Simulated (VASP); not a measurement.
# SnPb2O3 (P4mm) in VASP: a series of runs

Runs on SnPb2O3. Level: PBE. Tasks: single point, relaxation of cell and atoms.

Everything below comes from runs of VASP 6.6.1. Logs are shortened: lines on timing, memory, paths and dates and some standing lists are left out, and cuts for length are marked.

## 1. The cell of the first run

It takes space group P4mm (No. 99, tetragonal). Conventional cell: a = 3.903 Å, b = 3.903 Å, c = 15.397 Å, α = 90.00°, β = 90.00°, γ = 90.00°. Within 3.0 Å of Sn (site symmetry 4mm) lie 4 O at 2.27 Å. Within 3.0 Å of Sn (site symmetry 4mm) lie 4 O at 2.27 Å. Pb (site symmetry 4mm) has 4 O at 2.27 Å within 3.0 Å. Within 3.0 Å of Pb (site symmetry 4mm) lie 4 O at 2.27 Å. Within 3.0 Å of Pb (site symmetry 4mm) lie 4 O at 2.27 Å. Pb (site symmetry 4mm) has 4 O at 2.27 Å within 3.0 Å. O (site symmetry 2mm) has 2 Pb at 2.27 Å and 2 Sn at 2.27 Å and 4 O at 2.76 Å within 3.0 Å. O (site symmetry 2mm) has 2 Pb at 2.27 Å and 2 Sn at 2.27 Å and 4 O at 2.76 Å within 3.0 Å.

## 2. Single point, PBE

INCAR reads:

```
ALGO     = Normal         # electronic algorithm
EDIFF    = 1E-6           # SCF threshold, eV
ENCUT    = 520            # plane-wave cutoff, eV
GGA      = PE             # functional
ISIF     = 2              # what is computed and relaxed
ISMEAR   = 0              # smearing method
LASPH    = True           # aspherical terms in the spheres
LCHARG   = False          # write CHGCAR
LREAL    = False          # projectors in reciprocal space
LWAVE    = False          # write WAVECAR
NBANDS   = 72             # bands
NELM     = 80             # most SCF steps
PREC     = Accurate       # precision mode
SIGMA    = 0.1            # smearing width, eV
```

KPOINTS reads:

```
k-points
0
Gamma
  4 4 1
```

POSCAR reads:

```
SnPb2O3
1.0
    3.9025078900      0.0000000000      0.0000000000
    0.0000000000      3.9025078900      0.0000000000
    0.0000000000      0.0000000000     15.3967249500
Sn Pb O
2 4 6
Direct
    0.5000000000      0.5000000000      0.0753249300
    0.5000000000      0.5000000000      0.4086582600
    0.5000000000      0.5000000000      0.7419915900
    0.0000000000      0.0000000000      0.2580084100
    0.0000000000      0.0000000000      0.5913417400
    0.0000000000      0.0000000000      0.9246750700
    0.5000000000      0.0000000000      0.0000000000
    0.5000000000      0.0000000000      0.3333333300
    0.5000000000      0.0000000000      0.6666666700
    0.0000000000      0.5000000000      0.0000000000
    0.0000000000      0.5000000000      0.3333333300
    0.0000000000      0.5000000000      0.6666666700
```

Potentials or basis: VASP PAW PBE potentials, release 64 (Sn_d, Pb_d, O).

The run is started by

```bash
cat potpaw_PBE.64/Sn_d/POTCAR potpaw_PBE.64/Pb_d/POTCAR potpaw_PBE.64/O/POTCAR > POTCAR
mpirun -np 1 vasp_std > vasp.out
```

OUTCAR:

```text
EDIFF = 1E-6
   ENCUT = 520
   GGA = PE
   ISIF = 2
   ISMEAR = 0
   LASPH = True
   LREAL = False
   NELM = 80
   PREC = Accurate

 ion  position               nearest neighbor table
   1  0.500  0.500  0.075-   7 2.27  10 2.27   7 2.27  10 2.27   6 3.60   6 3.60   6 3.60   6 3.60
                             4 3.94   4 3.94   4 3.94   4 3.94
   2  0.500  0.500  0.409-   8 2.27  11 2.27   8 2.27  11 2.27   4 3.60   4 3.60   4 3.60   4 3.60
                             5 3.94   5 3.94   5 3.94   5 3.94
   3  0.500  0.500  0.742-   9 2.27  12 2.27   9 2.27  12 2.27   5 3.60   5 3.60   5 3.60   5 3.60
                             6 3.94   6 3.94   6 3.94   6 3.94
   4  0.000  0.000  0.258-   8 2.27  11 2.27  11 2.27   8 2.27   2 3.60   2 3.60   2 3.60   2 3.60
                             1 3.94   1 3.94   1 3.94   1 3.94
   5  0.000  0.000  0.591-   9 2.27  12 2.27  12 2.27   9 2.27   3 3.60   3 3.60   3 3.60   3 3.60
                             2 3.94   2 3.94   2 3.94   2 3.94
   6  0.000  0.000  0.925-   7 2.27  10 2.27  10 2.27   7 2.27   1 3.60   1 3.60   1 3.60   1 3.60
                             3 3.94   3 3.94   3 3.94   3 3.94
   7  0.500  0.000  0.000-   1 2.27   6 2.27   1 2.27   6 2.27
   8  0.500  0.000  0.333-   4 2.27   4 2.27   2 2.27   2 2.27
   9  0.500  0.000  0.667-   3 2.27   3 2.27   5 2.27   5 2.27
  10  0.000  0.500  0.000-   1 2.27   6 2.27   6 2.27   1 2.27
  11  0.000  0.500  0.333-   4 2.27   4 2.27   2 2.27   2 2.27
  12  0.000  0.500  0.667-   3 2.27   3 2.27   5 2.27   5 2.27

  LATTYP: Found a simple tetragonal cell.
 ALAT       =     3.9025078900
 C/A-ratio  =     3.9453411457

  Lattice vectors:

 A1 = (   3.9025078900,   0.0000000000,   0.0000000000)
 A2 = (   0.0000000000,   3.9025078900,   0.0000000000)
 A3 = (   0.0000000000,   0.0000000000,  15.3967249500)

Analysis of symmetry for initial positions (statically):
=====================================================================
 Subroutine PRICEL returns:
 Original cell was already a primitive cell.

 Routine SETGRP: Setting up the symmetry group for a
 simple tetragonal supercell.

 Subroutine GETGRP returns: Found  8 space group operations
 (whereof  8 operations were pure point group operations)
 out of a pool of 16 trial point group operations.

The static configuration has the point symmetry C_4v.

Analysis of symmetry for dynamics (positions and initial velocities):
=====================================================================
 Subroutine PRICEL returns:
 Original cell was already a primitive cell.

 Routine SETGRP: Setting up the symmetry group for a
 simple tetragonal supercell.

 Subroutine GETGRP returns: Found  8 space group operations
 (whereof  8 operations were pure point group operations)
 out of a pool of 16 trial point group operations.

The dynamic configuration has the point symmetry C_4v.

 Subroutine INISYM returns: Found  8 space group operations
 (whereof  8 operations are pure point group operations),
 and found     1 'primitive' translations

----------------------------------------------------------------------------------------

                                     Primitive cell

  volume of cell :     234.4855

  direct lattice vectors                    reciprocal lattice vectors
     3.902507890  0.000000000  0.000000000     0.256245478  0.000000000  0.000000000
     0.000000000  3.902507890  0.000000000     0.000000000  0.256245478  0.000000000
     0.000000000  0.000000000 15.396724950     0.000000000  0.000000000  0.064948877

  length of vectors
     3.902507890  3.902507890 15.396724950     0.256245478  0.256245478  0.064948877

  position of ions in fractional coordinates (direct lattice)
     0.500000000  0.500000000  0.075324930
     0.500000000  0.500000000  0.408658260
     0.500000000  0.500000000  0.741991590
     0.000000000  0.000000000  0.258008410
     0.000000000  0.000000000  0.591341740
     0.000000000  0.000000000  0.924675070
     0.500000000  0.000000000  0.000000000
     0.500000000  0.000000000  0.333333330
[... 51 lines left out ...]
   IALGO  =     38    algorithm
   IMIX   =      4    mixing-type and parameters
     AMIX     =   0.40;   BMIX     =  1.00
     AMIX_MAG =   1.60;   BMIX_MAG =  1.00
  volume/ion in A,a.u.               =      19.54       131.87
  Fermi-wavevector in a.u.,A,eV,Ry     =   1.309473  2.474545 23.330182  1.714720
  Thomas-Fermi vector in A             =   2.440069
   LORBIT       =      0    0 simple, 1 ext, 2 COOP (PROOUT), +10 PAW based schemes
   GGA     = PE    functional components
   LHFCALC =     F    Hartree Fock is set to
   AEXX    =    0.0000 exact exchange contribution
   IVDW    =     0    specifies the selected vdW correction
   LEPSILON=     F    determine dielectric tensor
   LRPA    =     F    only Hartree local field effects (RPA)
 non-spin polarized calculation
 Gauss-broadening in eV      SIGMA  =   0.10
  energy-cutoff  :      520.00
  volume of cell :      234.49
 maximum number of plane-waves:      6329
 NGX is ok and might be reduce to    30

 number of electron     119.9999985 magnetization

 Free energy of the ion-electron system (eV)
  ---------------------------------------------------
  ext. energy  EPLUGINS =         0.00000000
  ---------------------------------------------------
  free energy    TOTEN  =       -65.21840168 eV

  energy without entropy =      -65.21840168  energy(sigma->0) =      -65.21840168

 E-fermi :   6.0524     XC(G=0):  -9.7991

 val. band max:        5.5748990861   @ k =   0.0000   0.0000   0.0000
 cond. band min:       6.6744887940   @ k =   0.5000   0.5000   0.0000
 fundamental gap:      1.0995897079
 Fermi energy:         6.0523976644

 k-point     1 :       0.0000    0.0000    0.0000
  band No.  band energies     occupation
      1     -15.7561      2.00000
      2     -15.5357      2.00000
      3     -15.5293      2.00000
      4     -15.5293      2.00000
      5     -15.5268      2.00000
      6     -15.5168      2.00000
[... 64 lines left out ...]
     71      11.1412      0.00000
     72      11.1412      0.00000
[... 373 lines left out ...]
     71      10.9168      0.00000
     72      10.9563      0.00000

------------------------ aborting loop because EDIFF is reached ----------------------------------------

  FORCE on cell =-STRESS in cart. coord.  units (eV):
  Direction    XX          YY          ZZ          XY          YZ          ZX
  --------------------------------------------------------------------------------------
  -------------------------------------------------------------------------------------
  Total        9.5472437      9.5472437      7.8558631      0.0000000      0.0000000      0.0000000
  in kB       65.2337975     65.2337975     53.6770401      0.0000000      0.0000000      0.0000000
  external PRESSURE =      61.3815450 kB  Pullay stress =       0.0000000 kB

 VOLUME and BASIS-vectors are now :
 -----------------------------------------------------------------------------
  energy-cutoff  :      520.00
  volume of cell :      234.49
      direct lattice vectors                 reciprocal lattice vectors
     3.902507890  0.000000000  0.000000000     0.256245478  0.000000000  0.000000000
     0.000000000  3.902507890  0.000000000     0.000000000  0.256245478  0.000000000
     0.000000000  0.000000000 15.396724950     0.000000000  0.000000000  0.064948877

 POSITION                                       TOTAL-FORCE (eV/Angst)
 -----------------------------------------------------------------------------------
      1.95125      1.95125      1.15976         0.000000     -0.000000     -0.269972
      1.95125      1.95125      6.29200         0.000000      0.000000     -0.283521
      1.95125      1.95125     11.42424         0.000000     -0.000000      1.233307
      0.00000      0.00000      3.97248         0.000000     -0.000000     -1.587869
      0.00000      0.00000      9.10473         0.000000     -0.000000     -1.688543
      0.00000      0.00000     14.23697         0.000000     -0.000000     -1.539019
      1.95125      0.00000      0.00000         0.000000     -0.000000      0.938419
      1.95125      0.00000      5.13224        -0.000000     -0.000000      0.934650
      1.95125      0.00000     10.26448        -0.000000     -0.000000      0.194739
      0.00000      1.95125      0.00000        -0.000000     -0.000000      0.938419
      0.00000      1.95125      5.13224        -0.000000     -0.000000      0.934650
      0.00000      1.95125     10.26448         0.000000     -0.000000      0.194739
 -----------------------------------------------------------------------------------
    total drift:                                0.000000      0.000000     -0.000479

  FREE ENERGIE OF THE ION-ELECTRON SYSTEM (eV)
  ---------------------------------------------------
  free  energy   TOTEN  =       -65.2184016793 eV

  energy  without entropy=      -65.2184016793  energy(sigma->0) =      -65.21840168
```

It took 3.3 min on 1 thread of Intel Xeon Platinum 8488C (Sapphire Rapids), shared host; peak memory 0.37 GiB.

Results:

- Free energy: -65.2184 eV
- Pressure: 6.1 GPa
- Largest force: 1.689 eV/Å
- Band gap on the k mesh: 1.10 eV (least direct gap 1.75 eV)

Forces on the atoms (eV/Å):
```
Sn   0.000  0.000 -0.270
Sn   0.000  0.000 -0.284
Pb   0.000  0.000  1.233
Pb   0.000  0.000 -1.588
Pb   0.000  0.000 -1.689
Pb   0.000  0.000 -1.539
O    0.000  0.000  0.938
O    0.000  0.000  0.935
O    0.000  0.000  0.195
O    0.000  0.000  0.938
O    0.000  0.000  0.935
O    0.000  0.000  0.195
```

Stress tensor (GPa, compression positive):
```
6.52 0.00 0.00
0.00 6.52 0.00
0.00 0.00 5.37
```

Levels at points of the mesh, in eV from the valence-band top:
| k point | band 57 | band 58 | band 59 | band 60 | band 61 | band 62 | band 63 | band 64 |
| --- | --- | --- | --- | --- | --- | --- | --- | --- |
| (0.00, 0.00, 0.00) | -2.02 | -1.01 | -0.85 | 0.00 | 1.74 | 1.86 | 2.16 | 4.06 |
| (0.50, 0.00, 0.00) | -1.57 | -1.43 | -1.37 | -1.24 | 2.67 | 2.83 | 2.86 | 3.08 |
| (0.50, 0.50, 0.00) | -1.53 | -1.47 | -1.35 | -1.34 | 1.10 | 1.10 | 2.33 | 2.33 |

Caveat: the cell stands under pressure; spin-orbit coupling is left out, which moves the levels of the heavy elements; forces of over 1 eV/Å act on the atoms, so gaps and moduli don't describe the material at rest.

## 3. Single point, PBE

This run uses another cell than the first one, of 20.93 Å³/atom.

INCAR reads:

```
SYSTEM = SnPb2O3
PREC     = Accurate       ! precision mode
ENCUT    = 520            ! plane-wave cutoff, eV
EDIFF    = 1E-7           ! SCF threshold, eV
ISMEAR   = 0              ! smearing method
SIGMA    = 0.1            ! smearing width, eV
LREAL    = .FALSE.        ! projectors in reciprocal space
LASPH    = .TRUE.         ! aspherical terms in the spheres
NELM     = 80             ! most SCF steps
ALGO     = Normal         ! electronic algorithm
ISIF     = 2              ! what is computed and relaxed
LWAVE    = .FALSE.        ! write WAVECAR
LCHARG   = .FALSE.        ! write CHGCAR
GGA      = PE             ! functional
NBANDS   = 72             ! bands
```

KPOINTS reads:

```
regular mesh
0
G
  4 4 1
  0 0 0
```

POSCAR reads:

```
SnPb2O3
1.0
    3.9811064647      0.0000000000      0.0000000000
    0.0000000000      3.9811064647      0.0000000000
    0.0000000000      0.0000000000     15.8431426354
Sn Pb O
2 4 6
Direct
    0.5000000000      0.5000000000      0.0752191382
    0.5000000000      0.5000000000      0.4024917745
    0.5000000000      0.5000000000      0.7395404041
    0.0000000000      0.0000000000      0.2551150723
    0.0000000000      0.0000000000      0.5857938453
    0.0000000000      0.0000000000      0.9278005975
    0.5000000000      0.0000000000      0.0073689166
    0.5000000000      0.0000000000      0.3347179392
    0.5000000000      0.0000000000      0.6649327282
    0.0000000000      0.5000000000      0.0073689166
    0.0000000000      0.5000000000      0.3347179392
    0.0000000000      0.5000000000      0.6649327282
```

Potentials or basis: VASP PAW PBE potentials, release 64 (Sn_d, Pb_d, O).

The run is started by

```bash
cat potpaw_PBE.64/Sn_d/POTCAR potpaw_PBE.64/Pb_d/POTCAR potpaw_PBE.64/O/POTCAR > POTCAR
mpirun -np 1 vasp_std > vasp.out
```

Run time: 2.8 min. Hardware: 1 thread of Intel Xeon Platinum 8488C (Sapphire Rapids), shared host; peak memory 0.36 GiB.

The run converged. Its results:

| Quantity | Value |
| --- | --- |
| Free energy | -65.7240 eV |
| Pressure | 0.3 GPa |
| Largest force | 0.053 eV/Å |
| Band gap on the k mesh | 1.18 eV (least direct gap 1.61 eV) |

Forces in eV/Å, atoms in the order of the input:
```
Sn   0.000  0.000  0.043
Sn   0.000  0.000  0.053
Pb   0.000  0.000  0.009
Pb   0.000  0.000 -0.046
Pb   0.000  0.000 -0.042
Pb   0.000  0.000 -0.044
O    0.000  0.000 -0.001
O    0.000  0.000  0.001
O    0.000  0.000  0.013
O    0.000  0.000 -0.001
O    0.000  0.000  0.001
O    0.000  0.000  0.013
```

Levels at points of the mesh, in eV from the valence-band top:
| k point | band 56 | band 57 | band 58 | band 59 | band 60 | band 61 | band 62 | band 63 | band 64 | band 65 |
| --- | --- | --- | --- | --- | --- | --- | --- | --- | --- | --- |
| (0.00, 0.00, 0.00) | -1.47 | -1.47 | -0.95 | -0.71 | 0.00 | 1.61 | 1.77 | 2.11 | 4.00 | 4.00 |
| (0.50, 0.00, 0.00) | -1.62 | -1.58 | -1.23 | -1.16 | -0.78 | 2.37 | 2.68 | 2.86 | 2.95 | 3.26 |
| (0.50, 0.50, 0.00) | -1.50 | -1.21 | -1.02 | -0.90 | -0.83 | 1.18 | 1.18 | 2.32 | 2.32 | 2.50 |

Caveat: spin-orbit coupling is left out, which moves the levels of the heavy elements. A k mesh can miss the band edges.

## 4. Relaxation of cell and atoms, PBE

INCAR reads:

```
  PREC = Accurate
  ENCUT = 600
  EDIFF = 1E-6
  ISMEAR = 0
  SIGMA = 0.1
  LREAL = F
  LASPH = T
  NELM = 80
  ALGO = Normal
  ISIF = 3
  LWAVE = F
  LCHARG = F
  GGA = PE
  IBRION = 2
  NSW = 90
  EDIFFG = -0.04
```

KPOINTS reads:

```
regular mesh
0
Gamma
  4 4 1
```

POSCAR reads:

```
SnPb2O3
1.0
    3.9025078900      0.0000000000      0.0000000000
    0.0000000000      3.9025078900      0.0000000000
    0.0000000000      0.0000000000     15.3967249500
Sn Pb O
2 4 6
Direct
    0.5000000000      0.5000000000      0.0753249300
    0.5000000000      0.5000000000      0.4086582600
    0.5000000000      0.5000000000      0.7419915900
    0.0000000000      0.0000000000      0.2580084100
    0.0000000000      0.0000000000      0.5913417400
    0.0000000000      0.0000000000      0.9246750700
    0.5000000000      0.0000000000      0.0000000000
    0.5000000000      0.0000000000      0.3333333300
    0.5000000000      0.0000000000      0.6666666700
    0.0000000000      0.5000000000      0.0000000000
    0.0000000000      0.5000000000      0.3333333300
    0.0000000000      0.5000000000      0.6666666700
```

The run is started by

```bash
cat potpaw_PBE.64/Sn_d/POTCAR potpaw_PBE.64/Pb_d/POTCAR potpaw_PBE.64/O/POTCAR > POTCAR
mpirun -np 1 vasp_std > vasp.out
```

Run time: 16 min. Hardware: 1 thread of Intel Xeon Platinum 8488C (Sapphire Rapids), shared host; peak memory 0.44 GiB.

It converged, with:

```
Free energy                           : -65.7163 eV
Relaxed volume                        : 20.95 Å³/atom
Relaxed cell                          : a = 3.992 Å, b = 3.992 Å, c = 15.776 Å, α = 90.00°, β = 90.00°, γ = 90.00°
Space group after relaxing (to 0.1 Å) : P4mm (No. 99)
Energy gained by relaxing             : 40.3 meV/atom
Ionic steps                           : 9
Pressure after relaxing               : 0.0 GPa
Largest force after relaxing          : 0.040 eV/Å
Band gap on the k mesh                : 1.20 eV (least direct gap 1.63 eV)
```

Forces on the atoms (eV/Å):
```
Sn   0.000  0.000  0.013
Sn   0.000  0.000 -0.004
Pb   0.000  0.000 -0.040
Pb   0.000  0.000 -0.021
Pb   0.000  0.000  0.012
Pb   0.000  0.000 -0.004
O    0.000  0.000  0.024
O    0.000  0.000  0.006
O    0.000  0.000 -0.008
O    0.000  0.000  0.024
O    0.000  0.000  0.006
O    0.000  0.000 -0.008
```

Stress tensor (GPa, compression positive):
```
-0.10  0.00  0.00
 0.00 -0.10  0.00
 0.00  0.00  0.23
```

Step by step:
```
step  energy change (eV)  largest force (eV/Å)  pressure (GPa)  volume (Å³)
   1              0.0000                1.6862            6.05       234.49
   2             -0.1686                1.2872           -4.52       260.42
   3             -0.4166                0.7889           -0.54       248.47
   4             -0.4729                0.1969           -0.03       248.07
   5             -0.4759                0.1078            0.13       247.95
   6             -0.4777                0.0669            0.10       248.54
   7             -0.4782                0.1030            0.06       249.00
   8             -0.4798                0.0802            0.05       249.61
   9             -0.4832                0.0396            0.01       251.43
```

Final structure:
```
Sn Pb O
1.0
     3.99215    0.00000    0.00000
     0.00000    3.99215    0.00000
     0.00000    0.00000   15.77621
Sn Pb O
2 4 6
Cartesian
  1.9961 1.9961 1.1276
  1.9961 1.9961 6.3774
  1.9961 1.9961 11.7082
  0.0000 0.0000 4.0438
  0.0000 0.0000 9.2765
  0.0000 0.0000 14.5728
  1.9961 0.0000 0.0534
  1.9961 0.0000 5.3037
  1.9961 3.9921 10.5302
  0.0000 1.9961 0.0534
  0.0000 1.9961 5.3037
  0.0000 1.9961 10.5302
```

Levels at points of the mesh, in eV from the valence-band top:
| k point | band 56 | band 57 | band 58 | band 59 | band 60 | band 61 | band 62 | band 63 | band 64 | band 65 |
| --- | --- | --- | --- | --- | --- | --- | --- | --- | --- | --- |
| (0.00, 0.00, 0.00) | -1.46 | -1.46 | -0.90 | -0.68 | 0.00 | 1.63 | 1.79 | 2.09 | 4.02 | 4.02 |
| (0.50, 0.00, 0.00) | -1.58 | -1.55 | -1.21 | -1.11 | -0.77 | 2.49 | 2.74 | 2.87 | 2.94 | 3.26 |
| (0.50, 0.50, 0.00) | -1.47 | -1.19 | -1.02 | -0.89 | -0.82 | 1.20 | 1.20 | 2.32 | 2.32 | 2.54 |

Caveat: spin-orbit coupling is left out, which moves the levels of the heavy elements. A k mesh can miss the band edges.

## 5. The runs side by side

```tsv
task	cell	cutoff (eV)	gap on the mesh (eV)	pressure (GPa)	largest force (eV/Å)
single point	a = 3.903, b = 3.903, c = 15.397 Å, 12 atoms, atomic positions A	520	1.10	6.1	1.69
single point	a = 3.981, b = 3.981, c = 15.843 Å, 12 atoms, atomic positions B	520	1.18	0.3	0.05
relaxation of cell and atoms	relaxed from a = 3.903, b = 3.903, c = 15.397 Å, 12 atoms, atomic positions A	600	1.20	0.0	0.04
```

Alike in all rows: level PBE; potentials or basis VASP PAW PBE potentials, release 64 (Sn_d, Pb_d, O); no spin polarisation; k mesh 4 × 4 × 1; smearing gaussian 0.1 eV.

Caveats: spin-orbit coupling is left out, which moves the levels of the heavy elements; the cell stands under pressure (at least some runs); forces of over 1 eV/Å act on the atoms, so gaps and moduli don't describe the material at rest (at least some runs).

Absolute energies hang on the potentials; compare differences alone.
